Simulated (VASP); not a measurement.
# ZnO in VASP: further runs

ZnO is run at these levels: PBE+D3(BJ); tasks: single point.

Everything below comes from runs of VASP 6.6.1. Logs are shortened: lines on timing, memory, paths and dates and some standing lists are left out, and cuts for length are marked.

### Step 1. The cell of the first run

The cell holds a slab with vacuum, 2 atoms: a = 3.403 Å, b = 3.403 Å, c = 28.000 Å, α = 90.00°, β = 90.00°, γ = 120.00°.

### Step 2. Single point, PBE+D3(BJ)

Input file INCAR:

```
ALGO     = Normal         # electronic algorithm
DIPOL    = 0.5 0.5 0.500
EDIFF    = 1E-6           # SCF threshold, eV
ENCUT    = 520            # plane-wave cutoff, eV
GGA      = PE             # functional
GGA_COMPAT= F            
IDIPOL   = 3            
ISIF     = 2              # what is computed and relaxed
ISMEAR   = 0              # smearing method
IVDW     = 12             # dispersion correction
LASPH    = T              # aspherical terms in the spheres
LCHARG   = T              # write CHGCAR
LDIPOL   = T            
LELF     = T              # ELF
LREAL    = F              # projectors in reciprocal space
LVACPOTAV= T            
LVHAR    = T            
LWAVE    = F              # write WAVECAR
NBANDS   = 16             # bands
NELM     = 120            # most SCF steps
NELMDL   = -8           
PREC     = Accurate       # precision mode
SIGMA    = 0.02           # smearing width, eV
```

Input file KPOINTS:

```
k-points
0
Gamma
  9 9 1
```

Input file POSCAR:

```
ZnO
1.0
    3.4030000000      0.0000000000      0.0000000000
   -1.7015000000      2.9470844491      0.0000000000
    0.0000000000      0.0000000000     28.0000000000
Zn O
1 1
Direct
    0.3333333333      0.6666666667      0.5051071429
    0.6666666667      0.3333333333      0.4948928571
```

Potentials or basis: VASP PAW PBE potentials, release 64 (Zn, O).

On the command line:

```bash
> cat potpaw_PBE.64/Zn/POTCAR potpaw_PBE.64/O/POTCAR > POTCAR
> mpirun -np 1 vasp_std > vasp.out
```

OUTCAR:

```text
EDIFF = 1E-6
   ENCUT = 520
   GGA = PE
   ISIF = 2
   ISMEAR = 0
   IVDW = 12
   LASPH = T
   LREAL = F
   NELM = 120
   NELMDL = -8
   PREC = Accurate
 IVDW          = 12

 ion  position               nearest neighbor table
   1  0.333  0.667  0.505-   2 1.99   2 1.99   2 1.99
   2  0.667  0.333  0.495-   1 1.99   1 1.99   1 1.99

  LATTYP: Found a hexagonal cell.
 ALAT       =     3.4030000000
 C/A-ratio  =     8.2280340876

  Lattice vectors:

 A1 = (   3.4030000000,   0.0000000000,   0.0000000000)
 A2 = (  -1.7015000000,   2.9470844491,   0.0000000000)
 A3 = (   0.0000000000,   0.0000000000,  28.0000000000)

Analysis of symmetry for initial positions (statically):
=====================================================================
 Subroutine PRICEL returns:
 Original cell was already a primitive cell.

 Routine SETGRP: Setting up the symmetry group for a
 hexagonal supercell.

 Subroutine GETGRP returns: Found  6 space group operations
 (whereof  6 operations were pure point group operations)
 out of a pool of 24 trial point group operations.

The static configuration has the point symmetry C_3v.

Analysis of symmetry for dynamics (positions and initial velocities):
=====================================================================
 Subroutine PRICEL returns:
 Original cell was already a primitive cell.

 Routine SETGRP: Setting up the symmetry group for a
 hexagonal supercell.

 Subroutine GETGRP returns: Found  6 space group operations
 (whereof  6 operations were pure point group operations)
 out of a pool of 24 trial point group operations.

The dynamic configuration has the point symmetry C_3v.

 Subroutine INISYM returns: Found  6 space group operations
 (whereof  6 operations are pure point group operations),
 and found     1 'primitive' translations

----------------------------------------------------------------------------------------

                                     Primitive cell

  volume of cell :     280.8100

  direct lattice vectors                    reciprocal lattice vectors
     3.403000000  0.000000000  0.000000000     0.293858360  0.169659203  0.000000000
    -1.701500000  2.947084449  0.000000000     0.000000000  0.339318407  0.000000000
     0.000000000  0.000000000 28.000000000     0.000000000  0.000000000  0.035714286

  length of vectors
     3.403000000  3.403000000 28.000000000     0.339318407  0.339318407  0.035714286

  position of ions in fractional coordinates (direct lattice)
     0.333333333  0.666666667  0.505107143
     0.666666667  0.333333333  0.494892857

  ion indices of the primitive-cell ions
   primitive index   ion index
                 1           1
                 2           2

----------------------------------------------------------------------------------------

 KPOINTS: k-points

Automatic generation of k-mesh.
 Grid dimensions read from file:
 generate k-points for:    9    9    1

 Generating k-lattice:

  Cartesian coordinates                     Fractional coordinates (reciprocal lattice)
     0.032650929  0.018851023  0.000000000     0.111111111  0.000000000  0.000000000
     0.000000000  0.037702045  0.000000000     0.000000000  0.111111111  0.000000000
     0.000000000  0.000000000  0.035714286     0.000000000  0.000000000  1.000000000

  Length of vectors
     0.037702045  0.037702045  0.035714286

  Shift w.r.t. Gamma in fractional coordinates (k-lattice)
     0.000000000  0.000000000  0.000000000

 Subroutine IBZKPT returns following result:
 ===========================================

 Found     12 irreducible k-points:

 Following reciprocal coordinates:
            Coordinates               Weight
  0.000000  0.000000  0.000000      1.000000
  0.111111  0.000000  0.000000      6.000000
  0.222222  0.000000  0.000000      6.000000
  0.333333  0.000000  0.000000      6.000000
  0.444444  0.000000  0.000000      6.000000
  0.111111  0.111111  0.000000      6.000000
  0.222222  0.111111  0.000000     12.000000
  0.333333  0.111111  0.000000     12.000000
  0.444444  0.111111  0.000000      6.000000
  0.222222  0.222222  0.000000      6.000000
  0.333333  0.222222  0.000000     12.000000
  0.333333  0.333333  0.000000      2.000000
   k-points           NKPTS =     12   k-points in BZ     NKDIM =     12   number of bands    NBANDS=     16
   number of dos      NEDOS =    301   number of ions     NIONS =      2
   total plane-waves  NPLWV = 164640
   dimension x,y,z NGX =    28 NGY =   28 NGZ =  210
   dimension x,y,z NGXF=    56 NGYF=   56 NGZF=  420
   ions per type =               1   1
   NGX,Y,Z   is equivalent  to a cutoff of  13.68, 13.68, 12.47 a.u.
   NGXF,Y,Z  is equivalent  to a cutoff of  27.36, 27.36, 24.94 a.u.
 SYSTEM =  unknown system
   PREC   = accura    normal or accurate (medium, high low for compatibility)
   ISTART =      0    job   : 0-new  1-cont  2-samecut
   ICHARG =      2    charge: 1-file 2-atom 10-const
   ISPIN  =      1    spin polarized calculation?
   LNONCOLLINEAR =      F non collinear calculations
   LSORBIT =      F    spin-orbit coupling
   LASPH  =      T    aspherical Exc in radial PAW
   ENCUT  =  520.0 eV  38.22 Ry    6.18 a.u.   6.33  6.33 52.06*2*pi/ulx,y,z
   NELM   =    120;   NELMIN=  2; NELMDL= -8     # of ELM steps
   EDIFF  = 0.1E-05   stopping-criterion for ELM
   LREAL  =      F    real-space projection
   EDIFFG = 0.1E-04   stopping-criterion for IOM
   NSW    =      0    number of steps for IOM
   IBRION =     -1    ionic relax: 0-MD 1-quasi-New 2-CG
   NFREE  =      0    steps in history (QN), initial steepest desc. (CG)
   ISIF   =      2    stress and relaxation
   ISYM   =      2    0-nonsym 1-usesym 2-fastsym
   POTIM  = 0.5000    time-step for ionic-motion
   TEBEG  =    0.0;   TEEND  =   0.0 temperature during run
   PSTRESS=    0.0 pullay stress
   NELECT =      18.0000    total number of electrons
   NUPDOWN=      -1.0000    fix difference up-down
   EMIN   =  10.00;   EMAX   =-10.00  energy-range for DOS
   EFERMI =   0.00;   METHOD = LEGACY
   ISMEAR =     0;   SIGMA  =   0.02  broadening in eV -4-tet -1-fermi 0-gaus
   EFERMI_NEDOS =   21; number of points for ismear=-14 and -15
   IALGO  =     38    algorithm
   IMIX   =      4    mixing-type and parameters
     AMIX     =   0.40;   BMIX     =  1.00
     AMIX_MAG =   1.60;   BMIX_MAG =  1.00
  volume/ion in A,a.u.               =     140.40       947.50
  Fermi-wavevector in a.u.,A,eV,Ry     =   0.655181  1.238113  5.840471  0.429263
  Thomas-Fermi vector in A             =   1.725976
   LORBIT       =      0    0 simple, 1 ext, 2 COOP (PROOUT), +10 PAW based schemes
   GGA     = PE    functional components
   LHFCALC =     F    Hartree Fock is set to
   AEXX    =    0.0000 exact exchange contribution
   IVDW    =    12    specifies the selected vdW correction
   LEPSILON=     F    determine dielectric tensor
   LRPA    =     F    only Hartree local field effects (RPA)
 non-spin polarized calculation
 Gauss-broadening in eV      SIGMA  =   0.02
  energy-cutoff  :      520.00
  volume of cell :      280.81
 maximum number of plane-waves:      7603
 NGX is ok and might be reduce to    28
   NGX = 13   NGY = 13   NGZ =105

 dipolmoment           0.000000      0.000000      0.000000 electrons x Angstroem

 number of electron      18.0000003 magnetization

 dipolmoment           0.000000      0.000000     -0.092589 electrons x Angstroem

 Free energy of the ion-electron system (eV)
  ---------------------------------------------------
  ext. energy  EPLUGINS =         0.00000000
  ---------------------------------------------------
  free energy    TOTEN  =        -8.24580608 eV

  energy without entropy =       -8.24580608  energy(sigma->0) =       -8.24580608

 E-fermi :  -5.0373     XC(G=0):  -1.4421

 val. band max:       -5.1282132395   @ k =   0.0000   0.0000   0.0000
 cond. band min:      -3.5879926014   @ k =   0.0000   0.0000   0.0000
 fundamental gap:      1.5402206381
 Fermi energy:        -5.0373145877

 k-point     1 :       0.0000    0.0000    0.0000
  band No.  band energies     occupation
      1     -21.7207      2.00000
      2     -10.6180      2.00000
      3     -10.6180      2.00000
      4      -9.8427      2.00000
      5      -9.7324      2.00000
      6      -9.7324      2.00000
[... 8 lines left out ...]
     15       1.6700      0.00000
     16       1.7163      0.00000

 k-point     2 :       0.1111    0.0000    0.0000
  band No.  band energies     occupation
      1     -21.6791      2.00000
      2     -10.6315      2.00000
      3     -10.5584      2.00000
      4      -9.8426      2.00000
      5      -9.7546      2.00000
      6      -9.7343      2.00000
[... 8 lines left out ...]
     15       1.8701      0.00000
     16       1.9359      0.00000

 k-point     3 :       0.2222    0.0000    0.0000
  band No.  band energies     occupation
      1     -21.5720      2.00000
      2     -10.6300      2.00000
      3     -10.3974      2.00000
      4      -9.8998      2.00000
      5      -9.7384      2.00000
      6      -9.7360      2.00000
[... 8 lines left out ...]
     15       2.4635      0.00000
     16       2.5907      0.00000

 k-point     4 :       0.3333    0.0000    0.0000
  band No.  band energies     occupation
      1     -21.4474      2.00000
      2     -10.5510      2.00000
      3     -10.1961      2.00000
      4      -9.9691      2.00000
      5      -9.7254      2.00000
      6      -9.6713      2.00000
[... 8 lines left out ...]
     15       3.3052      0.00000
     16       3.5576      0.00000

 k-point     5 :       0.4444    0.0000    0.0000
  band No.  band energies     occupation
      1     -21.3645      2.00000
      2     -10.4387      2.00000
      3     -10.0614      2.00000
      4      -9.9854      2.00000
      5      -9.6963      2.00000
      6      -9.5585      2.00000
[... 8 lines left out ...]
     15       4.2885      0.00000
     16       4.6324      0.00000

 k-point     6 :       0.1111    0.1111    0.0000
  band No.  band energies     occupation
      1     -21.6047      2.00000
      2     -10.6355      2.00000
      3     -10.4476      2.00000
      4      -9.8776      2.00000
      5      -9.7498      2.00000
      6      -9.7373      2.00000
[... 8 lines left out ...]
     15       2.2673      0.00000
     16       2.3757      0.00000

 k-point     7 :       0.2222    0.1111    0.0000
  band No.  band energies     occupation
      1     -21.4887      2.00000
      2     -10.5827      2.00000
      3     -10.2635      2.00000
      4      -9.9448      2.00000
      5      -9.7391      2.00000
      6      -9.6962      2.00000
[... 8 lines left out ...]
     15       3.0574      0.00000
     16       3.2298      0.00000

 k-point     8 :       0.3333    0.1111    0.0000
  band No.  band energies     occupation
      1     -21.3847      2.00000
      2     -10.4558      2.00000
      3     -10.1024      2.00000
      4      -9.9748      2.00000
      5      -9.7161      2.00000
      6      -9.5929      2.00000
[... 8 lines left out ...]
     15       3.8055      0.00000
     16       4.2663      0.00000

 k-point     9 :       0.4444    0.1111    0.0000
  band No.  band energies     occupation
      1     -21.3430      2.00000
      2     -10.3801      2.00000
      3     -10.0546      2.00000
      4      -9.9622      2.00000
      5      -9.6932      2.00000
      6      -9.4733      2.00000
[... 8 lines left out ...]
     15       4.4504      0.00000
     16       4.6193      0.00000

 k-point    10 :       0.2222    0.2222    0.0000
  band No.  band energies     occupation
      1     -21.3931      2.00000
      2     -10.4548      2.00000
      3     -10.1166      2.00000
      4      -9.9710      2.00000
      5      -9.7272      2.00000
      6      -9.5999      2.00000
[... 8 lines left out ...]
     15       3.7219      0.00000
     16       4.0662      0.00000

 k-point    11 :       0.3333    0.2222    0.0000
  band No.  band energies     occupation
      1     -21.3300      2.00000
      2     -10.3139      2.00000
      3     -10.0536      2.00000
      4      -9.9699      2.00000
      5      -9.6971      2.00000
      6      -9.3919      2.00000
[... 8 lines left out ...]
     15       4.7918      0.00000
     16       5.0488      0.00000

 k-point    12 :       0.3333    0.3333    0.0000
  band No.  band energies     occupation
      1     -21.3086      2.00000
      2     -10.2370      2.00000
      3     -10.0227      2.00000
      4     -10.0002      2.00000
      5      -9.6865      2.00000
      6      -9.2217      2.00000
[... 8 lines left out ...]
     15       5.4254      0.00000
     16       5.5881      0.00000

------------------------ aborting loop because EDIFF is reached ----------------------------------------

 Edisp (eV)   -0.15009

 E8    (eV) :    -0.0606

  FORCE on cell =-STRESS in cart. coord.  units (eV):
  Direction    XX          YY          ZZ          XY          YZ          ZX
  --------------------------------------------------------------------------------------
  -------------------------------------------------------------------------------------
  Total      -2.95851    -2.95851    -0.31124    -0.00000    -0.00000     0.00000
  in kB     -16.87995   -16.87995    -1.77578    -0.00000    -0.00000     0.00000
  external pressure =      -11.85 kB  Pullay stress =        0.00 kB

 VOLUME and BASIS-vectors are now :
 -----------------------------------------------------------------------------
  energy-cutoff  :      520.00
  volume of cell :      280.81
      direct lattice vectors                 reciprocal lattice vectors
     3.403000000  0.000000000  0.000000000     0.293858360  0.169659203  0.000000000
    -1.701500000  2.947084449  0.000000000     0.000000000  0.339318407  0.000000000
     0.000000000  0.000000000 28.000000000     0.000000000  0.000000000  0.035714286

 POSITION                                       TOTAL-FORCE (eV/Angst)
 -----------------------------------------------------------------------------------
     -0.00000      1.96472     14.14300         0.000000      0.000000     -1.022952
      1.70150      0.98236     13.85700        -0.000000      0.000000      1.022952
 -----------------------------------------------------------------------------------
    total drift:                               -0.000002      0.000001     -0.002056

  FREE ENERGIE OF THE ION-ELECTRON SYSTEM (eV)
  ---------------------------------------------------
  free  energy   TOTEN  =        -8.3958961046 eV

  energy  without entropy=       -8.3958961046  energy(sigma->0) =       -8.39589610

 vacuum level on the upper side and lower side of the slab        -0.286         1.385
```

Wall time 1.8 min (1 thread of Intel Xeon 8481C, shared host); peak memory 0.41 GiB.

What came out:

```
Free energy                : -8.3959 eV
Largest force              : 1.023 eV/Å
Band gap on the k mesh     : 1.54 eV
Dispersion energy per atom : -0.075 eV
```

Forces in eV/Å, atoms in the order of the input:
```
Zn   0.000  0.000 -1.023
O    0.000  0.000  1.023
```

### Step 3. Single point, PBE+D3(BJ)

This run uses another cell than the first one.

Input file INCAR:

```
PREC     = Accurate       # precision mode
ENCUT    = 520            # plane-wave cutoff, eV
EDIFF    = 1E-6           # SCF threshold, eV
ISMEAR   = 0              # smearing method
SIGMA    = 0.02           # smearing width, eV
LREAL    = False          # projectors in reciprocal space
LASPH    = True           # aspherical terms in the spheres
NELM     = 120            # most SCF steps
ALGO     = Normal         # electronic algorithm
ISIF     = 2              # what is computed and relaxed
LWAVE    = False          # write WAVECAR
LCHARG   = True           # write CHGCAR
LDIPOL   = True         
IDIPOL   = 3            
DIPOL    = 0.5 0.5 0.500
GGA      = PE             # functional
IVDW     = 12             # dispersion correction
LELF     = True           # ELF
LVHAR    = True         
LVACPOTAV= True         
NBANDS   = 16             # bands
GGA_COMPAT= False        
NELMDL   = -8
```

Input file KPOINTS:

```
regular mesh
0
Gamma
  9 9 1
```

Input file POSCAR:

```
ZnO
1.0
    3.3610000000      0.0000000000      0.0000000000
   -1.6805000000      2.9107113821      0.0000000000
    0.0000000000      0.0000000000     28.0000000000
Zn O
1 1
Direct
    0.3333333333      0.6666666667      0.5051071429
    0.6666666667      0.3333333333      0.4948928571
```

Potentials or basis: VASP PAW PBE potentials, release 64 (Zn, O).

On the command line:

```bash
> cat potpaw_PBE.64/Zn/POTCAR potpaw_PBE.64/O/POTCAR > POTCAR
> mpirun -np 1 vasp_std > vasp.out
```

Wall time 2.4 min (1 thread of Intel Xeon 8481C, shared host); peak memory 0.41 GiB.

It converged, with:

| Item | Value |
| --- | --- |
| Free energy | -8.4594 eV |
| Largest force | 0.982 eV/Å |
| Band gap on the k mesh | 1.55 eV |
| Dispersion energy per atom | -0.077 eV |

Forces in eV/Å, atoms in the order of the input:
```
Zn   0.000  0.000 -0.982
O    0.000  0.000  0.982
```

Levels at points of the mesh, in eV from the valence-band top:
| k point | band 7 | band 8 | band 9 | band 10 | band 11 | band 12 |
| --- | --- | --- | --- | --- | --- | --- |
| (0.00, 0.00, 0.00) | -2.08 | 0.00 | 0.00 | 1.55 | 4.38 | 4.95 |
